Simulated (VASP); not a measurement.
# La (P6_3/mmc) in VASP: further runs

Runs on La. Level: PBE. Tasks: single point, relaxation of cell and atoms.

Program: VASP 6.6.1. These are calculated values, not measurements. Logs are shortened: lines on timing, memory, paths and dates and some standing lists are left out, and cuts for length are marked.

**1. The cell of the first run**

Symmetry: P6_3/mmc, No. 194, hexagonal system. The conventional cell has a = 3.779 Å, b = 3.779 Å, c = 6.096 Å, α = 90.00°, β = 90.00°, γ = 120.00°. La (site symmetry -6m2) has 12 La at 3.75 to 3.78 Å within 4.9 Å.

**2. Single point, PBE, collinear spin**

File INCAR:

```
SYSTEM = La
PREC = Accurate
ENCUT = 520
EDIFF = 1E-6
ISMEAR = -1
SIGMA = 0.05
LREAL = .False.
LASPH = .True.
NELM = 150
ALGO = Normal
ISIF = 2
LWAVE = .False.
LCHARG = .False.
ISPIN = 2
MAGMOM = 1 1
LORBIT = 11
LMAXMIX = 6
GGA = PE
NBANDS = 22
```

File KPOINTS:

```
Automatic mesh
0
Gamma
  10 10 5
  0 0 0
```

File POSCAR:

```
La
1.0
    3.7790164222      0.0000000000      0.0000000000
   -1.8895082111      3.2727242230      0.0000000000
    0.0000000000      0.0000000000      6.0962712184
La
2
Direct
    0.3333333333      0.6666666667      0.2500000000
    0.6666666667      0.3333333333      0.7500000000
```

Potentials or basis: VASP PAW PBE potentials, release 64 (La).

The run is started by

```bash
> cat potpaw_PBE.64/La/POTCAR > POTCAR
> mpirun -np 1 vasp_std > vasp.out
```

OUTCAR:

```text
SYSTEM = La
   PREC = Accurate
   ENCUT = 520
   EDIFF = 1E-6
   ISMEAR = -1
   LREAL = .False.
   LASPH = .True.
   NELM = 150
   ISIF = 2
   ISPIN = 2
   LORBIT = 11
   GGA = PE

 ion  position               nearest neighbor table
   1  0.333  0.667  0.250-
   2  0.667  0.333  0.750-

  LATTYP: Found a hexagonal cell.
 ALAT       =     3.7790164222
 C/A-ratio  =     1.6131899249

  Lattice vectors:

 A1 = (   3.7790164222,   0.0000000000,   0.0000000000)
 A2 = (  -1.8895082111,   3.2727242230,   0.0000000000)
 A3 = (   0.0000000000,   0.0000000000,   6.0962712184)

Analysis of symmetry for initial positions (statically):
=====================================================================
 Subroutine PRICEL returns:
 Original cell was already a primitive cell.

 Routine SETGRP: Setting up the symmetry group for a
 hexagonal supercell.

 Subroutine GETGRP returns: Found 24 space group operations
 (whereof 12 operations were pure point group operations)
 out of a pool of 24 trial point group operations.

The static configuration has the point symmetry D_3d.
 The point group associated with its full space group is D_6h.

Analysis of symmetry for dynamics (positions and initial velocities):
=====================================================================
 Subroutine PRICEL returns:
 Original cell was already a primitive cell.

 Routine SETGRP: Setting up the symmetry group for a
 hexagonal supercell.

 Subroutine GETGRP returns: Found 24 space group operations
 (whereof 12 operations were pure point group operations)
 out of a pool of 24 trial point group operations.

The dynamic configuration has the point symmetry D_3d.
 The point group associated with its full space group is D_6h.

Analysis of structural, dynamic, and magnetic symmetry:
=====================================================================
 Subroutine PRICEL returns:
 Original cell was already a primitive cell.

 Routine SETGRP: Setting up the symmetry group for a
 hexagonal supercell.

 Subroutine GETGRP returns: Found 24 space group operations
 (whereof 12 operations were pure point group operations)
 out of a pool of 24 trial point group operations.

The overall configuration has the point symmetry D_3d.
 The point group associated with its full space group is D_6h.

 Subroutine INISYM returns: Found 24 space group operations
 (whereof 12 operations are pure point group operations),
 and found     1 'primitive' translations

----------------------------------------------------------------------------------------

                                     Primitive cell

  volume of cell :      75.3967

  direct lattice vectors                    reciprocal lattice vectors
     3.779016422  0.000000000  0.000000000     0.264619120  0.152777920  0.000000000
    -1.889508211  3.272724223  0.000000000     0.000000000  0.305555840  0.000000000
     0.000000000  0.000000000  6.096271218     0.000000000  0.000000000  0.164034697

  length of vectors
     3.779016422  3.779016422  6.096271218     0.305555840  0.305555840  0.164034697

  position of ions in fractional coordinates (direct lattice)
     0.333333333  0.666666667  0.250000000
     0.666666667  0.333333333  0.750000000

  ion indices of the primitive-cell ions
   primitive index   ion index
                 1           1
                 2           2

----------------------------------------------------------------------------------------

 KPOINTS: Automatic mesh

Automatic generation of k-mesh.
 Grid dimensions read from file:
 generate k-points for:   10   10    5

 Generating k-lattice:

  Cartesian coordinates                     Fractional coordinates (reciprocal lattice)
     0.026461912  0.015277792  0.000000000     0.100000000  0.000000000  0.000000000
     0.000000000  0.030555584  0.000000000     0.000000000  0.100000000  0.000000000
     0.000000000  0.000000000  0.032806939     0.000000000  0.000000000  0.200000000

  Length of vectors
     0.030555584  0.030555584  0.032806939

  Shift w.r.t. Gamma in fractional coordinates (k-lattice)
     0.000000000  0.000000000  0.000000000

 Subroutine IBZKPT returns following result:
 ===========================================

 Found     42 irreducible k-points:

 Following reciprocal coordinates:
            Coordinates               Weight
  0.000000  0.000000  0.000000      1.000000
  0.100000  0.000000  0.000000      6.000000
  0.200000  0.000000  0.000000      6.000000
  0.300000  0.000000  0.000000      6.000000
  0.400000  0.000000  0.000000      6.000000
  0.500000  0.000000  0.000000      3.000000
[... 16 lines left out ...]
  0.300000  0.100000  0.200000     24.000000
  0.400000  0.100000  0.200000     24.000000
 [... further k-points ...]
   k-points           NKPTS =     42   k-points in BZ     NKDIM =     42   number of bands    NBANDS=     22
   number of dos      NEDOS =    301   number of ions     NIONS =      2
   total plane-waves  NPLWV =  37632
   dimension x,y,z NGX =    28 NGY =   28 NGZ =   48
   dimension x,y,z NGXF=    56 NGYF=   56 NGZF=   96
   ions per type =               2
   NGX,Y,Z   is equivalent  to a cutoff of  12.32, 12.32, 13.09 a.u.
   NGXF,Y,Z  is equivalent  to a cutoff of  24.64, 24.64, 26.18 a.u.
 SYSTEM =  La
   PREC   = accura    normal or accurate (medium, high low for compatibility)
   ISTART =      0    job   : 0-new  1-cont  2-samecut
   ICHARG =      2    charge: 1-file 2-atom 10-const
   ISPIN  =      2    spin polarized calculation?
   LNONCOLLINEAR =      F non collinear calculations
   LSORBIT =      F    spin-orbit coupling
   LASPH  =      T    aspherical Exc in radial PAW
   ENCUT  =  520.0 eV  38.22 Ry    6.18 a.u.   7.03  7.03 11.34*2*pi/ulx,y,z
   NELM   =    150;   NELMIN=  2; NELMDL= -5     # of ELM steps
   EDIFF  = 0.1E-05   stopping-criterion for ELM
   LREAL  =      F    real-space projection
   EDIFFG = 0.1E-04   stopping-criterion for IOM
   NSW    =      0    number of steps for IOM
   IBRION =     -1    ionic relax: 0-MD 1-quasi-New 2-CG
   NFREE  =      0    steps in history (QN), initial steepest desc. (CG)
   ISIF   =      2    stress and relaxation
   ISYM   =      2    0-nonsym 1-usesym 2-fastsym
   POTIM  = 0.5000    time-step for ionic-motion
   TEBEG  =    0.0;   TEEND  =   0.0 temperature during run
   PSTRESS=    0.0 pullay stress
   NELECT =      22.0000    total number of electrons
   NUPDOWN=      -1.0000    fix difference up-down
   EMIN   =  10.00;   EMAX   =-10.00  energy-range for DOS
   EFERMI =   0.00;   METHOD = LEGACY
   ISMEAR =    -1;   SIGMA  =   0.05  broadening in eV -4-tet -1-fermi 0-gaus
   EFERMI_NEDOS =   21; number of points for ismear=-14 and -15
   IALGO  =     38    algorithm
   IMIX   =      4    mixing-type and parameters
     AMIX     =   0.40;   BMIX     =  1.00
     AMIX_MAG =   1.60;   BMIX_MAG =  1.00
  volume/ion in A,a.u.               =      37.70       254.40
  Fermi-wavevector in a.u.,A,eV,Ry     =   1.085838  2.051936 16.041860  1.179043
  Thomas-Fermi vector in A             =   2.221961
   LORBIT       =     11    0 simple, 1 ext, 2 COOP (PROOUT), +10 PAW based schemes
   GGA     = PE    functional components
   LHFCALC =     F    Hartree Fock is set to
   AEXX    =    0.0000 exact exchange contribution
   IVDW    =     0    specifies the selected vdW correction
   LEPSILON=     F    determine dielectric tensor
   LRPA    =     F    only Hartree local field effects (RPA)
 spin polarized calculation
  energy-cutoff  :      520.00
  volume of cell :       75.40
 maximum number of plane-waves:      2042
   NGX = 15   NGY = 15   NGZ = 23

 number of electron      21.9999997 magnetization      -0.0052208

 number of electron      21.9999997 magnetization       0.0015561

 Free energy of the ion-electron system (eV)
  ---------------------------------------------------
  ext. energy  EPLUGINS =         0.00000000
  ---------------------------------------------------
  free energy    TOTEN  =        -9.72392422 eV

  energy without entropy =       -9.69115094  energy(sigma->0) =       -9.70753758

 E-fermi :   7.7244     XC(G=0):  -9.5007

 val. band max:        7.7225061746   @ k =   0.2000   0.2000   0.4000
 cond. band min:       7.7522425575   @ k =   0.4000   0.2000   0.2000
 fundamental gap:      0.0297363829
 Fermi energy:         7.7243956286

 spin component 1

 k-point     1 :       0.0000    0.0000    0.0000
  band No.  band energies     occupation
      1     -25.1674      1.00000
      2     -24.9745      1.00000
      3      -9.5206      1.00000
      4      -8.3834      1.00000
      5      -8.3834      1.00000
      6      -8.2036      1.00000
[... 14 lines left out ...]
     21       9.4946      0.00000
     22       9.4961      0.00000

 k-point     2 :       0.1000    0.0000    0.0000
  band No.  band energies     occupation
      1     -25.1524      1.00000
      2     -24.9676      1.00000
      3      -9.4805      1.00000
      4      -8.4850      1.00000
      5      -8.4152      1.00000
      6      -8.3080      1.00000
[... 14 lines left out ...]
     21       9.5860      0.00000
     22       9.6429      0.00000

 k-point     3 :       0.2000    0.0000    0.0000
  band No.  band energies     occupation
      1     -25.1119      1.00000
      2     -24.9504      1.00000
      3      -9.3675      1.00000
      4      -8.7456      1.00000
      5      -8.5654      1.00000
      6      -8.4938      1.00000
[... 14 lines left out ...]
     21       9.6826      0.00000
     22       9.8037      0.00000
[... 476 lines left out ...]
 k-point    23 :       0.3000    0.1000    0.2000
  band No.  band energies     occupation
      1     -25.0153      1.00000
      2     -24.9344      1.00000
      3      -9.2821      1.00000
      4      -9.0979      1.00000
      5      -8.8724      1.00000
      6      -8.6420      1.00000
[... 14 lines left out ...]
     21       9.7925      0.00000
     22       9.8313      0.00000

 k-point    24 :       0.4000    0.1000    0.2000
  band No.  band energies     occupation
      1     -24.9801      1.00000
      2     -24.9285      1.00000
      3      -9.3959      1.00000
      4      -9.2113      1.00000
      5      -8.8354      1.00000
      6      -8.6764      1.00000
[... 14 lines left out ...]
     21       9.7862      0.00000
     22       9.8777      0.00000

 [... further k-points ...]

 spin component 2

 k-point     1 :       0.0000    0.0000    0.0000
  band No.  band energies     occupation
      1     -25.1673      1.00000
      2     -24.9744      1.00000
      3      -9.5203      1.00000
      4      -8.3831      1.00000
      5      -8.3831      1.00000
      6      -8.2033      1.00000
[... 14 lines left out ...]
     21       9.4944      0.00000
     22       9.4944      0.00000

 k-point     2 :       0.1000    0.0000    0.0000
  band No.  band energies     occupation
      1     -25.1524      1.00000
      2     -24.9675      1.00000
      3      -9.4803      1.00000
      4      -8.4847      1.00000
      5      -8.4149      1.00000
      6      -8.3077      1.00000
[... 14 lines left out ...]
     21       9.5857      0.00000
     22       9.6429      0.00000

 k-point     3 :       0.2000    0.0000    0.0000
  band No.  band energies     occupation
      1     -25.1118      1.00000
      2     -24.9504      1.00000
      3      -9.3673      1.00000
      4      -8.7453      1.00000
      5      -8.5651      1.00000
      6      -8.4935      1.00000
[... 14 lines left out ...]
     21       9.6746      0.00000
     22       9.7196      0.00000
[... 476 lines left out ...]
 k-point    23 :       0.3000    0.1000    0.2000
  band No.  band energies     occupation
      1     -25.0153      1.00000
      2     -24.9344      1.00000
      3      -9.2818      1.00000
      4      -9.0976      1.00000
      5      -8.8721      1.00000
      6      -8.6417      1.00000
[... 14 lines left out ...]
     21       9.7891      0.00000
     22       9.8258      0.00000

 k-point    24 :       0.4000    0.1000    0.2000
  band No.  band energies     occupation
      1     -24.9801      1.00000
      2     -24.9284      1.00000
      3      -9.3956      1.00000
      4      -9.2110      1.00000
      5      -8.8351      1.00000
      6      -8.6761      1.00000
[... 14 lines left out ...]
     21       9.7863      0.00000
     22       9.8626      0.00000

 [... further k-points ...]

------------------------ aborting loop because EDIFF is reached ----------------------------------------

  FORCE on cell =-STRESS in cart. coord.  units (eV):
  Direction    XX          YY          ZZ          XY          YZ          ZX
  --------------------------------------------------------------------------------------
  -------------------------------------------------------------------------------------
  Total        0.0368498      0.0368498      0.0244310     -0.0000000     -0.0000000      0.0000000
  in kB        0.7830570      0.7830570      0.5191580     -0.0000000     -0.0000000      0.0000000
  external PRESSURE =       0.6950907 kB  Pullay stress =       0.0000000 kB

 VOLUME and BASIS-vectors are now :
 -----------------------------------------------------------------------------
  energy-cutoff  :      520.00
  volume of cell :       75.40
      direct lattice vectors                 reciprocal lattice vectors
     3.779016422  0.000000000  0.000000000     0.264619120  0.152777920  0.000000000
    -1.889508211  3.272724223  0.000000000     0.000000000  0.305555840  0.000000000
     0.000000000  0.000000000  6.096271218     0.000000000  0.000000000  0.164034697

 POSITION                                       TOTAL-FORCE (eV/Angst)
 -----------------------------------------------------------------------------------
     -0.00000      2.18182      1.52407         0.000000      0.000000      0.000000
      1.88951      1.09091      4.57220        -0.000000     -0.000000      0.000000
 -----------------------------------------------------------------------------------
    total drift:                               -0.000000      0.000000     -0.000000

  FREE ENERGIE OF THE ION-ELECTRON SYSTEM (eV)
  ---------------------------------------------------
  free  energy   TOTEN  =        -9.7239242200 eV

  energy  without entropy=       -9.6911509414  energy(sigma->0) =       -9.70753758

 total charge

# of ion       s       p       d       f       tot
--------------------------------------------------
    1        2.068   5.559   0.871   0.082   8.580
    2        2.068   5.559   0.871   0.082   8.580
--------------------------------------------------
tot          4.135  11.118   1.741   0.165  17.159

 magnetization (x)

# of ion       s       p       d       f       tot
--------------------------------------------------
    1       -0.000   0.000   0.000   0.000   0.000
    2       -0.000   0.000   0.000   0.000   0.000
--------------------------------------------------
tot         -0.000   0.000   0.000   0.000   0.000
```

Run time: 2.7 min. Hardware: 1 thread of AMD EPYC 7R13, shared host; peak memory 0.29 GiB.

What came out:

| Item | Value |
| --- | --- |
| Free energy | -9.7239 eV |
| Pressure | 0.1 GPa |
| Band gap on the k mesh | zero (filled and empty bands overlap) |
| Net moment | 0.00 μB per cell |
| Valence electrons inside the program's atomic spheres | La 8.58 |

Levels at points of the mesh, in eV from the Fermi level:
Spin up:
| k point | band 9 | band 10 | band 11 | band 12 | band 13 | band 14 |
| --- | --- | --- | --- | --- | --- | --- |
| (0.00, 0.00, 0.00) | -3.19 | -1.74 | 1.10 | 1.30 | 1.30 | 1.52 |
| (0.50, 0.00, 0.00) | -1.57 | -1.16 | -1.12 | 1.13 | 1.21 | 1.28 |
Spin down:
```csv
k point,band 8,band 9,band 10,band 11,band 12,band 13,band 14,band 15
"(0.00, 0.00, 0.00)",-15.89,-3.19,-1.74,1.10,1.30,1.30,1.52,1.60
"(0.50, 0.00, 0.00)",-16.09,-1.57,-1.16,-1.12,1.13,1.21,1.28,1.47
```

Caveat: spin-orbit coupling is left out, which moves the levels of the heavy elements.

**3. Relaxation of cell and atoms, PBE, collinear spin**

This run uses another cell than the first one, of 37.42 Å³/atom.

File INCAR:

```
SYSTEM = La
  PREC = Accurate
  ENCUT = 600
  EDIFF = 1E-6
  ISMEAR = -1
  SIGMA = 0.05
  LREAL = .FALSE.
  LASPH = .TRUE.
  NELM = 150
  ALGO = Normal
  ISIF = 3
  LWAVE = .FALSE.
  LCHARG = .FALSE.
  ISPIN = 2
  MAGMOM = 1 1
  LORBIT = 11
  LMAXMIX = 6
  GGA = PE
  IBRION = 2
  NSW = 80
  EDIFFG = -0.01
```

File KPOINTS:

```
regular mesh
0
G
  10 10 5
  0 0 0
```

File POSCAR:

```
La
1.0
    3.7542362609      0.0000000000      0.0000000000
   -1.8771181304      3.2512639737      0.0000000000
    0.0000000000      0.0000000000      6.1306678140
La
2
Direct
    0.3333333333      0.6666666667      0.2500000000
    0.6666666667      0.3333333333      0.7500000000
```

Potentials or basis: VASP PAW PBE potentials, release 64 (La).

The run is started by

```bash
> cat potpaw_PBE.64/La/POTCAR > POTCAR
> mpirun -np 1 vasp_std > vasp.out
```

It took 12 min on 1 thread of AMD EPYC 7R13, shared host; peak memory 0.31 GiB.

It converged, with:

| Property | Result |
| --- | --- |
| Free energy | -9.7254 eV |
| Relaxed volume | 37.79 Å³/atom |
| Relaxed cell | a = 3.783 Å, b = 3.783 Å, c = 6.098 Å, α = 90.00°, β = 90.00°, γ = 120.00° |
| Space group after relaxing (to 0.1 Å) | P6_3/mmc (No. 194) |
| Energy gained by relaxing | 0.6 meV/atom |
| Ionic steps | 8 |
| Pressure after relaxing | 0.0 GPa |
| Band gap on the k mesh | zero (filled and empty bands overlap) |
| Net moment | 0.00 μB per cell |
| Valence electrons inside the program's atomic spheres | La 8.58 |

Step by step:
```tsv
step	energy change (eV)	largest force (eV/Å)	pressure (GPa)	volume (Å³)
1	0.0000	0.0000	0.22	74.83
2	-0.0007	0.0000	0.04	75.39
3	-0.0008	0.0000	-0.04	75.62
4	-0.0009	0.0000	-0.06	75.69
5	-0.0010	0.0000	-0.03	75.64
6	-0.0011	0.0000	-0.01	75.61
7	-0.0012	0.0000	0.02	75.55
8	-0.0012	0.0000	0.01	75.58
```

Final structure:
```yaml
crystal:
  lattice:
    - [3.78314, 0.00000, 0.00000]
    - [-1.89157, 3.27630, 0.00000]
    - [0.00000, 0.00000, 6.09751]
  atoms:
    - { symbol: La, position: [0.33333, 0.66667, 0.25000] }
    - { symbol: La, position: [0.66667, 0.33333, 0.75000] }
```

Levels at points of the mesh, in eV from the Fermi level:
Spin up:
```tsv
k point	band 9	band 10	band 11	band 12	band 13	band 14
(0.00, 0.00, 0.00)	-3.19	-1.74	1.10	1.30	1.30	1.51
(0.50, 0.00, 0.00)	-1.56	-1.16	-1.12	1.13	1.20	1.28
```
Spin down:
| k point | band 8 | band 9 | band 10 | band 11 | band 12 | band 13 | band 14 | band 15 |
| --- | --- | --- | --- | --- | --- | --- | --- | --- |
| (0.00, 0.00, 0.00) | -15.90 | -3.19 | -1.74 | 1.10 | 1.30 | 1.30 | 1.51 | 1.60 |
| (0.50, 0.00, 0.00) | -16.09 | -1.56 | -1.16 | -1.12 | 1.13 | 1.20 | 1.28 | 1.46 |

Caveat: spin-orbit coupling is left out, which moves the levels of the heavy elements.

The gap in the log of VASP goes by the Fermi energy; the results here count the filled bands.